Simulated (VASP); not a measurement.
Sb, 1 atom in the cell. It takes space group Im-3m (No. 229, cubic). The conventional cell has a = 3.791 Å, b = 3.791 Å, c = 3.791 Å, α = 90.00°, β = 90.00°, γ = 90.00°. Sb (site symmetry m-3m) has 14 Sb at 3.28 to 3.79 Å within 4.3 Å. This isn't the form of Sb at room conditions, which is rhombohedral.

* Program: VASP 6.6.1
* Task: electric field gradients
* Functional: LDA
* Potentials or basis: VASP PAW LDA potentials, release 64 (Sb)
* Cutoff: 400 eV
* k mesh: 17 × 17 × 17
* Occupations: fermi-dirac, width 0.05 eV
* Spin: no spin polarisation
* Dipole correction: no
* Further INCAR settings: ALGO = Normal; EDIFF = 1e-08; NBANDS = 8

Potentials or basis: VASP PAW LDA potentials, release 64 (Sb).

Command:

```bash
$ cat potpaw_LDA.64/Sb/POTCAR > POTCAR
$ mpirun -np 1 vasp_std > vasp.out
```

Hardware: 1 thread of Intel Xeon 8481C, on a shared host.

**Question.** How long does it take, and how much memory?

**Answer.** Wall time 12 s on 1 thread of Intel Xeon 8481C (shared host), peak memory 0.14 GiB. Counts: scf iterations 11, k points 165.
